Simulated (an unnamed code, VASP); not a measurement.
# AgSnPb: VASP beside the unnamed code

File POSCAR:

```
AgSnPb
1.0
    4.8230980000      0.0000000000      0.0000000000
   -2.4115490000      4.1769280000      0.0000000000
    0.0000000000      0.0000000000      7.5254900000
Sn Pb Ag
2 2 2
Direct
    0.3333000000      0.6667000000      0.2790000000
    0.6666000000      0.3333000000      0.7790000000
    0.0000000000      0.0000000000      0.0000000000
    0.0000000000      0.0000000000      0.5000000000
    0.3333000000      0.6667000000      0.6850000000
    0.6666000000      0.3333000000      0.1850000000
```

Contents of INCAR.step1:

```
PREC = Accurate
ENCUT = 400
EDIFF = 1E-5
ISMEAR = 1
SIGMA = 0.0387
LREAL = F
LASPH = T
NELM = 120
ALGO = Normal
ISIF = 2
LWAVE = T
LCHARG = F
NBANDS = 48
GGA = PE
GGA_COMPAT = F
```

INCAR.step2

```
PREC = Accurate
ENCUT = 400
EDIFF = 1E-6
ISMEAR = 1
SIGMA = 0.0387
LREAL = F
LASPH = T
NELM = 120
ALGO = Normal
ISIF = 2
LWAVE = F
LCHARG = F
GGA = PE
LHFCALC = T
HFSCREEN = 0.2079
PRECFOCK = Normal
NBANDS = 48
ISTART = 1
GGA_COMPAT = F
```

Contents of KPOINTS:

```
Automatic mesh
0
Gamma
  3 3 1
```

Input for the unnamed code:

```yaml
crystal:
  lattice:
    - [4.823098, 0.0, 0.0]
    - [-2.411549, 4.176928, 0.0]
    - [0.0, 0.0, 7.52549]
  atoms:
    - { symbol: Sn, position: [0.3333, 0.6667, 0.279] }
    - { symbol: Sn, position: [0.6666, 0.3333, 0.779] }
    - { symbol: Pb, position: [0.0, 0.0, 0.0] }
    - { symbol: Pb, position: [0.0, 0.0, 0.5] }
    - { symbol: Ag, position: [0.3333, 0.6667, 0.685] }
    - { symbol: Ag, position: [0.6666, 0.3333, 0.185] }
kpoints:
  mp_grid: { grid: [3, 3, 1], shift: [0, 0, 0] }
magnetization:
  spin_polarized: false
scf:
  occupations: { method: cold, width: 0.0521 }
hamiltonian:
  pseudopotentials: { kind: paw }
  xc: hse06
basis:
  ecutwfc: 420
  fft_grid_basis: typed
output:
  forces: true
  stress: true
  eigenvalues: true
  bader: true
  populations: true
  elf: true
  write_potential: true
  volumetric_format: npy
  dos:
    e_range: [-12, 8]
    de: 0.05
    projected: { site_lists: { Ag: [Ag], Pb: [Pb], Sn: [Sn] } }
    method: { smearing: { sigma: 0.1, scheme: gaussian } }
```

Alike in both runs: task single point; functional HSE06; k mesh 3 × 3 × 1; no spin polarisation.

|  | VASP | unnamed code |
| --- | --- | --- |
| version | VASP 6.6.1 | unnamed code |
| potentials or method | VASP PAW PBE potentials, release 64 (Sn_d, Pb_d, Ag), cutoff 400 eV | PAW plane waves |
| occupations | methfessel-paxton of order 1, width 0.0387 eV | cold, width 0.0521 eV |
| valence electrons in the cell | 78 | 94 |

The unnamed code gave:

| Property | Result |
| --- | --- |
| gap on the k mesh at the Fermi level (eV) | 0.32 |
| pressure (GPa) | 0.5 |
| traceless stress, the component that is largest in VASP (GPa) | -6.80 |
| rms of the force components (eV/Å) | 0.219 |

What did VASP give for the same quantities?

gap on the k mesh at the Fermi level (eV): 0.32; pressure (GPa): 0.2; traceless stress, the component that is largest in VASP (GPa): -7.04; rms of the force components (eV/Å): 0.218.

Atom by atom the forces differ by 0.006 eV/Å (rms over components). VASP's potentials hold 78 valence electrons a cell and the unnamed code's 94, so a difference there can come from the potentials and not from the codes. The unnamed code's warnings: stress exchange threshold loose, stress scf threshold loose.

The k mesh is coarse, so the values compare programs but aren't converged. Spin-orbit coupling is off throughout.
